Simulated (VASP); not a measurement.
Wanted: the native input for a VASP 6.6.1 run.

| Quantity | Value |
| --- | --- |
| Task | single point |
| Functional | PBEsol |
| Potentials or basis | VASP PAW PBE potentials, release 64 (Sr_sv, Zr_sv, Hf_pv, O) |
| Cutoff | 700 eV |
| k mesh | 1 × 1 × 1, shifted |
| Occupations | fermi-dirac, width 0.05 eV |
| Spin | no spin polarisation |
| Dipole correction | no |
| Further INCAR settings | LREAL = Auto; ALGO = Normal; EDIFF = 1e-06; NBANDS = 180; ISYM = -1 |

The structure of Sr4Hf3ZrO12 lies in POSCAR:

```
Sr4Hf3ZrO12
1.0
    8.1477173455      0.0000000000      0.0000000000
    0.0000000000      8.1477173455      0.0000000000
    0.0000000000      0.0000000000      8.1477173455
Sr Zr Hf O
8 2 6 24
Direct
    0.9999640000      0.9880810000      0.9827010000
    0.9999360000      0.9823440000      0.4901610000
    0.9999270000      0.4828920000      0.9875840000
    0.9999080000      0.4895300000      0.4828030000
    0.4996650000      0.0109400000      0.0177560000
    0.4996660000      0.0175710000      0.5129800000
    0.4996550000      0.5181290000      0.0104040000
    0.4996400000      0.5124010000      0.5178510000
    0.2497900000      0.2502390000      0.2502780000
    0.7497980000      0.2502430000      0.2502740000
    0.2497970000      0.2502400000      0.7502780000
    0.2497940000      0.7502370000      0.2502760000
    0.2497970000      0.7502400000      0.7502690000
    0.7498000000      0.2502390000      0.7502800000
    0.7497960000      0.7502420000      0.2502730000
    0.7497940000      0.7502420000      0.7502730000
    0.2083230000      0.2169980000      0.9992840000
    0.2912750000      0.2834820000      0.5012730000
    0.2876340000      0.7835000000      0.0003690000
    0.2119450000      0.7169820000      0.5001750000
    0.7908930000      0.2148380000      0.9993000000
    0.7087200000      0.2856460000      0.5012610000
    0.7123060000      0.7856820000      0.0003250000
    0.7872820000      0.7148090000      0.5002240000
    0.9997680000      0.2209670000      0.2990140000
    0.9997830000      0.2944150000      0.7201640000
    0.9997620000      0.7972000000      0.2238340000
    0.9997680000      0.7230580000      0.7941460000
    0.4998310000      0.2795120000      0.2015400000
    0.4998160000      0.2060620000      0.7803940000
    0.4998250000      0.7032710000      0.2767080000
    0.4998190000      0.7774210000      0.7063820000
    0.2909510000      0.9995280000      0.2834550000
    0.2121180000      0.0000290000      0.7168230000
    0.2086370000      0.5009470000      0.2171020000
    0.2874720000      0.5004500000      0.7837230000
    0.7090340000      0.9994890000      0.2856010000
    0.7870560000      0.0000730000      0.7146140000
    0.7905660000      0.5009970000      0.2149500000
    0.7125400000      0.5004100000      0.7859410000
```

These files were run (other wordings do the same):

INCAR

```
PREC = Accurate ; ENCUT = 700
EDIFF = 1E-6 ; ISMEAR = -1
SIGMA = 0.05 ; LREAL = Auto
LASPH = True ; NELM = 120
ALGO = Normal ; ISIF = 2
LWAVE = False ; LCHARG = False
GGA = PS ; NBANDS = 180
ISYM = -1 ; GGA_COMPAT = False
```

KPOINTS

```
explicit points
1
Reciprocal
  0.25000000   0.25000000   0.25000000 1
```

Potentials or basis: VASP PAW PBE potentials, release 64 (Sr_sv, Zr_sv, Hf_pv, O).

The run is started by

```bash
$ cat potpaw_PBE.64/Sr_sv/POTCAR potpaw_PBE.64/Zr_sv/POTCAR potpaw_PBE.64/Hf_pv/POTCAR potpaw_PBE.64/O/POTCAR > POTCAR
$ mpirun -np 1 vasp_std > vasp.out
```

Results of the run:

```
Pressure               : -0.9 GPa
Largest force          : 0.175 eV/Å
Band gap on the k mesh : 4.61 eV
```

Caveat: the PAW data sets were made with another functional, which shifts forces and pressure a little; spin-orbit coupling is left out, which moves the levels of the heavy elements; a shifted mesh leaves out Γ, where band edges can lie.

Wall time 4.9 min on 1 thread of AMD EPYC 7R13 Processor (Zen 3) (shared host), peak memory 0.73 GiB.
